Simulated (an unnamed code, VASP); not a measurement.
## CaF2 in VASP and in the unnamed code

File INCAR:

```
PREC = Accurate ; ENCUT = 600
EDIFF = 1E-6 ; ISMEAR = 0
SIGMA = 0.05 ; LREAL = F
LASPH = T ; NELM = 120
ALGO = Normal ; ISIF = 2
LWAVE = F ; LCHARG = F
GGA = PE ; NBANDS = 19
GGA_COMPAT = F
```

Contents of KPOINTS:

```
Automatic mesh
0
Gamma
  10 10 10
```

The input POSCAR:

```
CaF2
1.0
    0.0000000000      3.0658788048      2.1675763150
    3.0658788048      0.0000000000      2.1675763150
    3.0658788048      3.0658788048      0.0000000000
Ca F
1 2
Direct
    0.0000000000      0.0000000000      0.0000000000
    0.2500000000      0.2500000000      0.2500000000
    0.7500000000      0.7500000000      0.7500000000
```

Input for the unnamed code:

```yaml
crystal:
  lattice:
    - [0.0, 3.0658788048, 2.167576315]
    - [3.0658788048, 0.0, 2.167576315]
    - [3.0658788048, 3.0658788048, 0.0]
  atoms:
    - { symbol: Ca, position: [0.0, 0.0, 0.0] }
    - { symbol: F, position: [0.25, 0.25, 0.25] }
    - { symbol: F, position: [0.75, 0.75, 0.75] }
basis:
  ecutwfc: 420
kpoints:
  mp_grid: { grid: [10, 10, 10] }
hamiltonian:
  xc: pbe
scf:
  occupations: { method: gaussian, width: 0.05 }
output:
  forces: true
  stress: true
  eigenvalues: true
```

Alike in both runs: task single point; functional PBE; k mesh 10 × 10 × 10; occupations gaussian, width 0.05 eV; no spin polarisation.

|  | VASP | unnamed code |
| --- | --- | --- |
| version | VASP 6.6.1 | unnamed code |
| potentials or method | VASP PAW PBE potentials, release 64 (Ca_sv, F), cutoff 600 eV | scalar-relativistic, plane waves, PAW |
| valence electrons in the cell | 24 | 24 |

|  | VASP | unnamed code | unnamed code less VASP |
| --- | --- | --- | --- |
| gap on the k mesh at the Fermi level (eV) | 3.67 | 3.69 | +0.021 |
| least direct gap on the mesh (eV) | 3.73 | 3.75 | +0.021 |
| pressure (GPa) | 5.5 | 5.4 | -0.04 |
| traceless stress, the component that is largest in VASP (GPa) | 35.84 | 35.99 | +0.149 |

The functional is the same, so the differences come from potentials, cutoffs and numerics.

Time and hardware:

- unnamed code: 12 s of wall time on 1 thread of an Intel Xeon at 2.5 GHz (Skylake/Cascade Lake), started by `dft run input.yaml --threads 1 --pin off --max-ram 2560MiB --backend cpu --events-out ev --progress --plain --runs-dir out`.

Each time is that of a single run on a shared host, so it is rough. A time includes anything else that the run computed. The unnamed code was a development build.
